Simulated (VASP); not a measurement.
# FeNi (P4/mmm) in VASP: notebook

Runs on FeNi. Level: PBEsol. Tasks: relaxation of shape and atoms at fixed volume, single point.

All numbers are computed with VASP 6.6.1; they aren't measurements. Logs are shortened: lines on timing, memory, paths and dates and some standing lists are left out, and cuts for length are marked.

### Step 1. The cell of the first run

Symmetry: P4/mmm, No. 123, tetragonal system. Conventional cell: a = 2.451 Å, b = 2.451 Å, c = 3.510 Å, α = 90.00°, β = 90.00°, γ = 90.00°. Within 3.2 Å of Fe (site symmetry 4/mmm) lie 4 Fe at 2.45 Å and 8 Ni at 2.47 Å. Within 3.2 Å of Ni (site symmetry 4/mmm) lie 4 Ni at 2.45 Å and 8 Fe at 2.47 Å.

### Step 2. Relaxation of shape and atoms at fixed volume, PBEsol, collinear spin, ferromagnetic start (10.55 Å³/atom)

File INCAR:

```
  PREC = Accurate
  ENCUT = 600
  EDIFF = 1E-7
  ISMEAR = 0
  SIGMA = 0.2
  LREAL = F
  LASPH = T
  NELM = 200
  ALGO = Normal
  ISIF = 4
  LWAVE = F
  LCHARG = F
  ISPIN = 2
  MAGMOM = 2.78 0.75
  LORBIT = 11
  LMAXMIX = 4
  GGA = PS
  IBRION = 2
  NSW = 80
  EDIFFG = -0.001
  GGA_COMPAT = F
  NELMIN = 4
```

File KPOINTS:

```
Automatic mesh
0
Gamma
  16 16 12
```

File POSCAR:

```
FeNi
1.0
    2.4514029893      0.0000000000      0.0000000000
    0.0000000000      2.4514029893      0.0000000000
    0.0000000000      0.0000000000      3.5097153201
Fe Ni
1 1
Direct
    0.0000000000      0.0000000000      0.0000000000
    0.5000000000      0.5000000000      0.5000000000
```

Potentials or basis: VASP PAW PBE potentials, release 64 (Fe, Ni).

Launch:

```
$ cat potpaw_PBE.64/Fe/POTCAR potpaw_PBE.64/Ni/POTCAR > POTCAR
$ mpirun -np 1 vasp_std > vasp.out
```

OUTCAR:

```text
PREC = Accurate
   ENCUT = 600
   EDIFF = 1E-7
   ISMEAR = 0
   LREAL = F
   LASPH = T
   NELM = 200
   ISIF = 4
   ISPIN = 2
   LORBIT = 11
   GGA = PS
   IBRION = 2
   NSW = 80
   EDIFFG = -0.001
   NELMIN = 4

 ion  position               nearest neighbor table
   1  0.000  0.000  0.000-   2 2.47   2 2.47   2 2.47   2 2.47   2 2.47   2 2.47   2 2.47   2 2.47

   2  0.500  0.500  0.500-   1 2.47   1 2.47   1 2.47   1 2.47   1 2.47   1 2.47   1 2.47   1 2.47

  LATTYP: Found a simple tetragonal cell.
 ALAT       =     2.4514029893
 C/A-ratio  =     1.4317169945

  Lattice vectors:

 A1 = (   2.4514029893,   0.0000000000,   0.0000000000)
 A2 = (   0.0000000000,   2.4514029893,   0.0000000000)
 A3 = (   0.0000000000,   0.0000000000,   3.5097153201)

Analysis of symmetry for initial positions (statically):
=====================================================================
 Subroutine PRICEL returns:
 Original cell was already a primitive cell.

 Routine SETGRP: Setting up the symmetry group for a
 simple tetragonal supercell.

 Subroutine GETGRP returns: Found 16 space group operations
 (whereof 16 operations were pure point group operations)
 out of a pool of 16 trial point group operations.

The static configuration has the point symmetry D_4h.

Analysis of symmetry for dynamics (positions and initial velocities):
=====================================================================
 Subroutine PRICEL returns:
 Original cell was already a primitive cell.

 Routine SETGRP: Setting up the symmetry group for a
 simple tetragonal supercell.

 Subroutine GETGRP returns: Found 16 space group operations
 (whereof 16 operations were pure point group operations)
 out of a pool of 16 trial point group operations.

The dynamic configuration has the point symmetry D_4h.

Analysis of structural, dynamic, and magnetic symmetry:
=====================================================================
 Subroutine PRICEL returns:
 Original cell was already a primitive cell.

 Routine SETGRP: Setting up the symmetry group for a
 simple tetragonal supercell.

 Subroutine GETGRP returns: Found 16 space group operations
 (whereof 16 operations were pure point group operations)
 out of a pool of 16 trial point group operations.

The overall configuration has the point symmetry D_4h.

 Subroutine INISYM returns: Found 16 space group operations
 (whereof 16 operations are pure point group operations),
 and found     1 'primitive' translations

----------------------------------------------------------------------------------------

                                     Primitive cell

  volume of cell :      21.0912
[... 124 lines left out ...]
  volume of cell :       21.09
 maximum number of plane-waves:       724
 NGX is ok and might be reduce to    20

--------------------------------------- Ionic step        1  -------------------------------------------

 number of electron      18.0000002 magnetization       3.1047433

 Free energy of the ion-electron system (eV)
  ---------------------------------------------------
  ext. energy  EPLUGINS =         0.00000000
  ---------------------------------------------------
  free energy    TOTEN  =       -15.16754568 eV

  energy without entropy =      -15.14256842  energy(sigma->0) =      -15.15505705

------------------------ aborting loop because EDIFF is reached ----------------------------------------

  FORCE on cell =-STRESS in cart. coord.  units (eV):
  Direction    XX          YY          ZZ          XY          YZ          ZX
  --------------------------------------------------------------------------------------
  -------------------------------------------------------------------------------------
  Total        0.5520637      0.5520637      0.6131868      0.0000000      0.0000000     -0.0000000
  in kB       41.9371088     41.9371088     46.5802766      0.0000000      0.0000000     -0.0000000
  external PRESSURE =      43.4848314 kB  Pullay stress =       0.0000000 kB
[... 95 lines left out ...]
--------------------------------------- Ionic step        4  -------------------------------------------

 number of electron      18.0000002 magnetization       3.1006921

 Free energy of the ion-electron system (eV)
  ---------------------------------------------------
  ext. energy  EPLUGINS =         0.00000000
  ---------------------------------------------------
  free energy    TOTEN  =       -15.16760311 eV

  energy without entropy =      -15.14262783  energy(sigma->0) =      -15.15511547

 E-fermi :   8.1748     XC(G=0): -13.6584

 val. band max:        8.1744987334   @ k =   0.4375   0.0000   0.2500
 cond. band min:       8.1752507240   @ k =   0.2500   0.2500   0.0833
 fundamental gap:      0.0007519905
 Fermi energy:         8.1748019395

 spin component 1

 k-point     1 :       0.0000    0.0000    0.0000
  band No.  band energies     occupation
      1      -1.0966      1.00000
      2       2.7584      1.00000
      3       3.4872      1.00000
      4       5.4902      1.00000
      5       5.5630      1.00000
      6       5.5630      1.00000
      7       6.6073      1.00000
      8       6.8383      1.00000
      9       7.6410      0.99992
     10       7.8799      0.98148
     11       7.8799      0.98148
     12      10.4116      0.00000
     13      17.8565      0.00000
     14      23.5704      0.00000
[... 403 lines left out ...]
      4       4.6006      1.00000
      5       4.9483      1.00000
      6       4.9620      1.00000
      7       6.5962      1.00000
      8       6.6387      1.00000
      9       6.9142      1.00000
     10       7.1000      1.00000
     11       9.2877      0.00000
     12       9.9795      0.00000
     13      20.3554      0.00000
     14      20.4438      0.00000
     15      21.2129      0.00000

 [... further k-points ...]

 spin component 2

 k-point     1 :       0.0000    0.0000    0.0000
  band No.  band energies     occupation
      1      -0.9450      1.00000
      2       3.8070      1.00000
      3       4.5619      1.00000
      4       6.7154      1.00000
      5       6.7154      1.00000
      6       7.0257      1.00000
      7       7.7270      0.99923
      8       8.4179      0.04280
      9       9.9367      0.00000
     10       9.9367      0.00000
     11      10.2939      0.00000
     12      10.5914      0.00000
     13      18.8614      0.00000
     14      23.8248      0.00000
[... 444 lines left out ...]
  FREE ENERGIE OF THE ION-ELECTRON SYSTEM (eV)
  ---------------------------------------------------
  free  energy   TOTEN  =       -15.1676031122 eV

  energy  without entropy=      -15.1426278287  energy(sigma->0) =      -15.15511547

 reached required accuracy - stopping structural energy minimisation

 total charge

# of ion       s       p       d       tot
------------------------------------------
    1        0.504   0.562   6.251   7.317
    2        0.547   0.598   8.340   9.485
--------------------------------------------------
tot          1.051   1.160  14.591  16.802

 magnetization (x)

# of ion       s       p       d       tot
------------------------------------------
    1       -0.001  -0.019   2.496   2.475
    2       -0.027  -0.061   0.695   0.607
--------------------------------------------------
tot         -0.028  -0.080   3.191   3.083
```

OSZICAR:

```text
N       E                     dE             d eps       ncg     rms          rms(c)
DAV:   1     0.865305065227E+02    0.86531E+02   -0.93308E+03 19804   0.181E+03
DAV:   2    -0.151183183229E+02   -0.10165E+03   -0.94166E+02 18935   0.273E+02
DAV:   3    -0.175876054227E+02   -0.24693E+01   -0.23977E+01 22631   0.607E+01
[... 34 lines left out ...]
DAV:   1    -0.151676092151E+02   -0.70028E-05   -0.25310E-04 21168   0.142E-01    0.190E-02
DAV:   2    -0.151676048821E+02    0.43330E-05   -0.35218E-06 26806   0.459E-02    0.115E-02
DAV:   3    -0.151676069753E+02   -0.20932E-05   -0.12196E-05 25939   0.124E-01    0.248E-02
DAV:   4    -0.151676030612E+02    0.39141E-05   -0.90121E-06 26188   0.103E-01    0.231E-03
DAV:   5    -0.151676031122E+02   -0.51069E-07   -0.35223E-07 18409   0.667E-03
   4 F= -.15167603E+02 E0= -.15155115E+02  d E =-.574333E-04  mag=     3.1007
```

Run time: 7.1 min. Hardware: 1 thread of Intel Xeon Platinum 8488C (Sapphire Rapids), shared host; peak memory 0.32 GiB.

What came out:

```
Free energy                                           : -15.1676 eV
Energy gained by relaxing                             : 0.0 meV/atom
Ionic steps                                           : 4
Pressure after relaxing                               : 4.3 GPa
Net moment                                            : 3.10 μB per cell
Site moments                                          : Fe +2.48; Ni +0.61 μB
Valence electrons inside the program's atomic spheres : Fe 7.32; Ni 9.48
```

Final structure:
```cif
data_structure
_symmetry_space_group_name_H-M 'P 1'
_symmetry_Int_Tables_number 1
_cell_length_a 2.4491
_cell_length_b 2.4491
_cell_length_c 3.5164
_cell_angle_alpha 90.000
_cell_angle_beta 90.000
_cell_angle_gamma 90.000
_cell_volume 21.09
loop_
_atom_site_label
_atom_site_type_symbol
_atom_site_fract_x
_atom_site_fract_y
_atom_site_fract_z
_atom_site_occupancy
Fe1 Fe 0.00000 0.00000 0.00000 1
Ni1 Ni 0.50000 0.50000 0.50000 1
```

Caveat: the PAW data sets were made with another functional, which shifts forces and pressure a little.

### Step 3. Single point, PBEsol, collinear spin, ferromagnetic start (11.41 Å³/atom)

This run uses another cell than the first one, of 11.41 Å³/atom.

File INCAR:

```
SYSTEM = FeNi
PREC = Accurate
ENCUT = 520
EDIFF = 1E-6
ISMEAR = 0
SIGMA = 0.1
LREAL = .False.
LASPH = .True.
NELM = 150
ALGO = Fast
ISIF = 2
LWAVE = .False.
LCHARG = .True.
ISPIN = 2
MAGMOM = 2.79 0.75
LORBIT = 11
LMAXMIX = 4
GGA = PS
LELF = .True.
LVHAR = .True.
NBANDS = 20
```

File KPOINTS:

```
regular mesh
0
Gamma
  16 16 12
  0 0 0
```

File POSCAR:

```
FeNi
1.0
    2.5203155707      0.0000000000      0.0000000000
    0.0000000000      2.5203155707      0.0000000000
    0.0000000000      0.0000000000      3.5913734065
Fe Ni
1 1
Direct
    0.0000000000      0.0000000000      0.0000000000
    0.5000000000      0.5000000000      0.5000000000
```

Potentials or basis: VASP PAW PBE potentials, release 64 (Fe, Ni).

Launch:

```
$ cat potpaw_PBE.64/Fe/POTCAR potpaw_PBE.64/Ni/POTCAR > POTCAR
$ mpirun -np 1 vasp_std > vasp.out
```

It took 2.9 min on 1 thread of Intel Xeon Platinum 8488C (Sapphire Rapids), shared host; peak memory 0.33 GiB.

Results (log left out):

```
Free energy                                           : -15.1201 eV
Pressure                                              : -10.5 GPa
Net moment                                            : 3.26 μB per cell
Site moments                                          : Fe +2.64; Ni +0.62 μB
Valence electrons inside the program's atomic spheres : Fe 7.14; Ni 9.34
```

Levels at points of the mesh, in eV from the Fermi level:
Spin up:
```csv
k point,band 8,band 9,band 10,band 11,band 12,band 13,band 14,band 15
"(0.00, 0.00, 0.00)",-1.41,-0.67,-0.46,-0.46,2.22,8.99,14.45,14.45
"(0.50, 0.00, 0.00)",-1.72,-1.45,-1.41,0.72,1.27,11.21,11.22,12.13
"(0.50, 0.50, 0.00)",-0.48,-0.48,-0.14,2.42,2.42,8.98,9.39,13.77
"(0.00, 0.00, 0.50)",-1.69,-1.59,-1.59,-1.11,-0.98,18.60,18.60,18.97
"(0.50, 0.00, 0.50)",-0.71,-0.62,-0.59,-0.36,-0.30,5.51,6.02,21.11
"(0.50, 0.50, 0.50)",-1.57,-0.66,-0.14,7.60,7.60,7.65,7.65,9.68
```
Spin down:
| k point | band 5 | band 6 | band 7 | band 8 | band 9 | band 10 | band 11 | band 12 |
| --- | --- | --- | --- | --- | --- | --- | --- | --- |
| (0.00, 0.00, 0.00) | -1.30 | -0.90 | -0.42 | 0.32 | 1.66 | 1.66 | 2.02 | 2.38 |
| (0.50, 0.00, 0.00) | -1.43 | -1.15 | -0.94 | -0.72 | 0.78 | 1.23 | 1.49 | 3.45 |
| (0.50, 0.50, 0.00) | 0.34 | 0.64 | 1.39 | 1.39 | 1.71 | 2.43 | 2.55 | 2.55 |
| (0.00, 0.00, 0.50) | -1.36 | -0.92 | -0.92 | -0.36 | 0.23 | 0.89 | 0.89 | 1.94 |
| (0.50, 0.00, 0.50) | -1.22 | -0.57 | -0.33 | -0.14 | 0.53 | 1.40 | 1.62 | 1.82 |
| (0.50, 0.50, 0.50) | -1.49 | -1.49 | -0.77 | 0.34 | 1.17 | 2.43 | 8.20 | 8.20 |

Caveat: the cell stands under tension; the PAW data sets were made with another functional, which shifts forces and pressure a little.
